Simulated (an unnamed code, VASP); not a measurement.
## Two plane-wave programs on GaN

INCAR

```
  PREC = Accurate
  ENCUT = 520
  EDIFF = 1E-7
  ISMEAR = 0
  SIGMA = 0.05
  LREAL = False
  LASPH = True
  NELM = 80
  ALGO = Normal
  ISIF = 2
  LWAVE = False
  LCHARG = True
  GGA = PE
  LELF = True
  LVHAR = True
  NBANDS = 46
```

The input KPOINTS:

```
Automatic mesh
0
Gamma
  10 10 3
```

POSCAR

```
GaN
1.0
   -3.2184289111      0.0000000000      0.0000000000
   -1.6092144555     -2.7872411973      0.0000000000
    0.0000000000      0.0000000000     11.9860608832
Ga N
4 4
Direct
    0.3333333333      0.3333333333      0.1363162124
    0.3333333333      0.3333333333      0.5737435284
    0.6666666667      0.6666666667      0.7924571864
    0.6666666667      0.6666666667      0.3550298704
    0.3333333333      0.3333333333      0.7385384196
    0.3333333333      0.3333333333      0.3011111036
    0.6666666667      0.6666666667      0.0823974456
    0.6666666667      0.6666666667      0.5198247616
```

Input for the unnamed code:

```yaml
crystal:
  lattice:
    - [-3.2184289111, 0.0, 0.0]
    - [-1.6092144555, -2.7872411973, 0.0]
    - [0.0, 0.0, 11.9860608832]
  atoms:
    - { symbol: Ga, position: [0.3333333333, 0.3333333333, 0.1363162124] }
    - { symbol: Ga, position: [0.3333333333, 0.3333333333, 0.5737435284] }
    - { symbol: Ga, position: [0.6666666667, 0.6666666667, 0.7924571864] }
    - { symbol: Ga, position: [0.6666666667, 0.6666666667, 0.3550298704] }
    - { symbol: "N", position: [0.3333333333, 0.3333333333, 0.7385384196] }
    - { symbol: "N", position: [0.3333333333, 0.3333333333, 0.3011111036] }
    - { symbol: "N", position: [0.6666666667, 0.6666666667, 0.0823974456] }
    - { symbol: "N", position: [0.6666666667, 0.6666666667, 0.5198247616] }
basis:
  ecutwfc: 420
kpoints:
  mp_grid: { grid: [10, 10, 3] }
hamiltonian:
  xc: pbe
scf:
  occupations: { method: gaussian, width: 0.05 }
output:
  forces: true
  stress: true
  eigenvalues: true
```

Alike in both runs: task single point; functional PBE; k mesh 10 × 10 × 3; occupations gaussian, width 0.05 eV; no spin polarisation.

```csv
,VASP,unnamed code
version,VASP 6.6.1,unnamed code
potentials or method,"VASP PAW PBE potentials, release 64 (Ga_d, N), cutoff 520 eV","scalar-relativistic, plane waves, PAW"
valence electrons in the cell,72,72
```

|  | VASP | unnamed code | unnamed code less VASP |
| --- | --- | --- | --- |
| gap on the k mesh at the Fermi level (eV) | none | none | - |
| pressure (GPa) | -1.8 | -1.9 | -0.10 |
| traceless stress, the component that is largest in VASP (GPa) | -2.30 | -2.21 | +0.091 |
| rms of the force components (eV/Å) | 0.640 | 0.640 | +0.0003 |

Atom by atom the forces differ by 0.005 eV/Å (rms over components). A gap of «none» marks a metal or a gap that the smearing closes. With one functional, cell and mesh, what is left measures potentials, basis and numerics.

Cost of the runs:

|  | unnamed code | VASP |
| --- | --- | --- |
| wall time | 8.5 s | not given |
| run on | 2 threads | 1 core |
| processor | Arm Neoverse V1 | Intel Xeon 6975P-C (Granite Rapids) |
| launch command | `dft run input.yaml --threads 2 --pin off --max-ram 5120MiB --backend cpu --events-out ev --progress --plain --runs-dir out` | `mpirun -np 1 vasp_std > vasp.out` |

Each run was timed once on a host shared with other jobs, which can slow it. A run may also have computed things that aren't shown. The unnamed code was a development build. These times show the scale of the cost.
